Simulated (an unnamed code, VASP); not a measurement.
**HfSiO4: VASP beside the unnamed code**

INCAR

```
PREC     = Accurate       # precision mode
ENCUT    = 600            # plane-wave cutoff, eV
EDIFF    = 1E-6           # SCF threshold, eV
ISMEAR   = 0              # smearing method
SIGMA    = 0.02           # smearing width, eV
LREAL    = False          # projectors in reciprocal space
LASPH    = True           # aspherical terms in the spheres
NELM     = 120            # most SCF steps
ALGO     = Normal         # electronic algorithm
ISIF     = 2              # what is computed and relaxed
LWAVE    = False          # write WAVECAR
LCHARG   = True           # write CHGCAR
GGA      = PE             # functional
LELF     = True           # ELF
LVHAR    = True         
NBANDS   = 50             # bands
GGA_COMPAT= False
```

KPOINTS

```
Automatic mesh
0
Gamma
  6 6 6
```

POSCAR

```
HfSiO4
1.0
   -3.3228120247      3.3228120247      3.0069009633
    3.3228120247     -3.3228120247      3.0069009633
    3.3228120247      3.3228120247     -3.0069009633
Hf Si O
2 2 8
Direct
    0.0000000000      0.0000000000      0.0000000000
    0.7500000000      0.2500000000      0.5000000000
    0.5000000000      0.5000000000      0.0000000000
    0.2500000000      0.7500000000      0.5000000000
    0.1346726752      0.3188780726      0.8157946026
    0.5030834700      0.3188780726      0.1842053974
    0.2469165300      0.9311219274      0.3157946026
    0.6153273248      0.9311219274      0.6842053974
    0.6811219274      0.8653273248      0.1842053974
    0.6811219274      0.4969165300      0.8157946026
    0.0688780726      0.3846726752      0.3157946026
    0.0688780726      0.7530834700      0.6842053974
```

Input for the unnamed code:

```yaml
crystal:
  lattice:
    - [-3.3228120247, 3.3228120247, 3.0069009633]
    - [3.3228120247, -3.3228120247, 3.0069009633]
    - [3.3228120247, 3.3228120247, -3.0069009633]
  atoms:
    - { symbol: Hf, position: [0.0, 0.0, 0.0] }
    - { symbol: Hf, position: [0.75, 0.25, 0.5] }
    - { symbol: Si, position: [0.5, 0.5, 0.0] }
    - { symbol: Si, position: [0.25, 0.75, 0.5] }
    - { symbol: O, position: [0.1346726752, 0.3188780726, 0.8157946026] }
    - { symbol: O, position: [0.50308347, 0.3188780726, 0.1842053974] }
    - { symbol: O, position: [0.24691653, 0.9311219274, 0.3157946026] }
    - { symbol: O, position: [0.6153273248, 0.9311219274, 0.6842053974] }
    - { symbol: O, position: [0.6811219274, 0.8653273248, 0.1842053974] }
    - { symbol: O, position: [0.6811219274, 0.49691653, 0.8157946026] }
    - { symbol: O, position: [0.0688780726, 0.3846726752, 0.3157946026] }
    - { symbol: O, position: [0.0688780726, 0.75308347, 0.6842053974] }
basis:
  ecutwfc: 420
kpoints:
  mp_grid: { grid: [6, 6, 6] }
  band_path: { path: [VBM, CBM], npoints: 2 }
hamiltonian:
  xc: pbe
scf:
  occupations: { method: gaussian, width: 0.02 }
output:
  forces: false
  stress: false
  eigenvalues: true
checkpoint:
  read: start.run
  write: ck
  compress: false
  write_wavefunctions: false
  write_every: 100000
```

Alike in both runs: task single point; functional PBE; k mesh 6 × 6 × 6; occupations gaussian, width 0.02 eV; no spin polarisation.

```csv
,VASP,unnamed code
version,VASP 6.6.1,unnamed code
potentials or method,"VASP PAW PBE potentials, release 64 (Hf_pv, Si, O)","scalar-relativistic, plane waves, PAW"
plane-wave cutoff (eV),600,420
valence electrons in the cell,76,108
```

```csv
,VASP,unnamed code,unnamed code less VASP
gap on the k mesh at the Fermi level (eV),5.27,5.33,+0.055
least direct gap on the mesh (eV),5.60,5.65,+0.052
```

VASP's potentials hold 76 valence electrons a cell and the unnamed code's 108, so a difference there can come from the potentials and not from the codes.

Spin-orbit coupling is off throughout.

Cost of the runs:

|  | VASP | unnamed code |
| --- | --- | --- |
| wall time | not given | 109 s |
| run on | 1 core | 1 thread |
| processor | virtual AMD Turin | Intel Xeon at 2.3 GHz |
| launch command | `mpirun -np 1 vasp_std > vasp.out` | `dft run input.yaml --threads 1 --pin off --max-ram 2304MiB --backend cpu --events-out ev --progress --plain --runs-dir out` |

Each time is that of a single run on a shared host, so it is rough. A time includes anything else that the run computed. The unnamed code was a development build. These times show the scale of the cost.
